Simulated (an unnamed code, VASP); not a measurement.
## One calculation of WSe2, two programs

INCAR

```
SYSTEM = WSe2
  PREC = Accurate
  ENCUT = 400
  EDIFF = 1E-6
  ISMEAR = 0
  SIGMA = 0.04
  LREAL = .FALSE.
  LASPH = .TRUE.
  NELM = 120
  ALGO = Normal
  ISIF = 2
  LWAVE = .FALSE.
  LCHARG = .FALSE.
  LDIPOL = .TRUE.
  IDIPOL = 3
  DIPOL = 0.5 0.5 0.388
  GGA = PS
  IVDW = 12
  NBANDS = 20
  GGA_COMPAT = .FALSE.
  NELMDL = -8
```

Contents of KPOINTS:

```
Automatic mesh
0
G
  12 12 1
  0 0 0
```

POSCAR

```
WSe2
1.0
    3.2803623925      0.0000000000      0.0000000000
   -1.6401811963      2.8408771656      0.0000000000
    0.0000000000      0.0000000000     24.4200000000
Se W
2 1
Direct
    0.6666666667      0.3333333333      0.3194701839
    0.6666666667      0.3333333333      0.4555909971
    0.3333333333      0.6666666667      0.3877246991
```

Input for the unnamed code:

```yaml
crystal:
  lattice:
    - [3.2803623925, 0.0, 0.0]
    - [-1.6401811963, 2.8408771656, 0.0]
    - [0.0, 0.0, 24.42]
  atoms:
    - { symbol: Se, position: [0.6666666667, 0.3333333333, 0.3194701839] }
    - { symbol: W, position: [0.3333333333, 0.6666666667, 0.3877246991] }
    - { symbol: Se, position: [0.6666666667, 0.3333333333, 0.4555909971] }
basis:
  ecutwfc: 420
kpoints:
  mp_grid: { grid: [12, 12, 1] }
hamiltonian:
  xc: pbesol
  dispersion: d3bj
  pseudopotentials: { kind: paw, paw: { folder: soft_1 } }
scf:
  occupations: { method: gaussian, width: 0.04 }
  n_extra_bands: 7
  max_iter: 160
output:
  forces: true
  eigenvalues: true
  write_density: true
  write_potential: true
  elf: true
  volumetric_format: npy
efield:
  axis: 3
  dipole_correction: true
```

Alike in both runs: task single point; functional PBEsol; dispersion D3(BJ); k mesh 12 × 12 × 1; occupations gaussian, width 0.04 eV; no spin polarisation.

|  | VASP | unnamed code |
| --- | --- | --- |
| version | VASP 6.6.1 | unnamed code |
| potentials or method | VASP PAW PBE potentials, release 64 (Se, W_sv), cutoff 400 eV | scalar-relativistic, plane waves, PAW |
| valence electrons in the cell | 26 | 46 |

```csv
,VASP,unnamed code,unnamed code less VASP
gap on the k mesh at the Fermi level (eV),1.63,1.64,+0.004
least direct gap on the mesh (eV),1.63,1.64,+0.004
rms of the force components (eV/Å),0.083,0.065,-0.0180
```

VASP's potentials were made for PBE, not for PBEsol, and the unnamed code warns of the same on its side. VASP's potentials hold 26 valence electrons a cell and the unnamed code's 46, so a difference there can come from the potentials and not from the codes.

Spin-orbit coupling is off throughout.

Time and hardware:

- unnamed code: 6.7 s of wall time on 2 threads of an Intel Xeon 6975P-C (Granite Rapids), started by `dft run input.yaml --threads 2 --pin off --max-ram 5120MiB --backend cpu --events-out ev --progress --plain --runs-dir out`.

Each run was timed once on a shared host, so it is rough. A time includes anything else that the run computed. The unnamed code was a development build.
